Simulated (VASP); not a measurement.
Set up this calculation in VASP 6.6.1, as the native input.

| Quantity | Value |
| --- | --- |
| Task | single point |
| Functional | PBE |
| Potentials or basis | VASP PAW PBE potentials, release 64 (As, In_d, Sb) |
| Cutoff | 520 eV |
| k mesh | 6 × 6 × 4 |
| Occupations | fermi-dirac, width 0.02 eV |
| Spin | no spin polarisation |
| Dipole correction | no |
| Further INCAR settings | ALGO = Normal; EDIFF = 1e-07; NBANDS = 26 |

The structure of In2SbAs lies in POSCAR:

```
In2SbAs
1.0
    4.4936444641      0.0000000000      0.0000000000
    0.0000000000      4.4936444641      0.0000000000
    0.0000000000      0.0000000000      6.3404489029
As In Sb
1 2 1
Direct
    0.0000000000      0.0000000000      0.0000000000
    0.0000000000      0.5000000000      0.7665304163
    0.5000000000      0.0000000000      0.2334695837
    0.5000000000      0.5000000000      0.5000000000
```

These files were run (other wordings do the same):

INCAR

```
SYSTEM = In2SbAs
ALGO     = Normal         ! electronic algorithm
EDIFF    = 1E-7           ! SCF threshold, eV
ENCUT    = 520            ! plane-wave cutoff, eV
GGA      = PE             ! functional
ISIF     = 2              ! what is computed and relaxed
ISMEAR   = -1             ! smearing method
LASPH    = .TRUE.         ! aspherical terms in the spheres
LCHARG   = .TRUE.         ! write CHGCAR
LELF     = .TRUE.         ! ELF
LREAL    = .FALSE.        ! projectors in reciprocal space
LVHAR    = .TRUE.       
LWAVE    = .FALSE.        ! write WAVECAR
NBANDS   = 26             ! bands
NELM     = 60             ! most SCF steps
PREC     = Accurate       ! precision mode
SIGMA    = 0.02           ! smearing width, eV
```

KPOINTS

```
k-points
0
G
  6 6 4
  0 0 0
```

Potentials or basis: VASP PAW PBE potentials, release 64 (As, In_d, Sb).

Command:

```bash
$ cat potpaw_PBE.64/As/POTCAR potpaw_PBE.64/In_d/POTCAR potpaw_PBE.64/Sb/POTCAR > POTCAR
$ mpirun -np 1 vasp_std > vasp.out
```

It gave:

```
Pressure               : 1.4 GPa
Largest force          : 0.012 eV/Å
Band gap on the k mesh : zero (filled and empty bands touch)
```

Caveat: semilocal functionals underestimate gaps, so a narrow gap can read as zero; spin-orbit coupling is left out, which moves the levels of the heavy elements.

Run time: 3 min on 1 thread of Intel Xeon 8259CL, with other jobs on the host, peak memory 0.3 GiB.
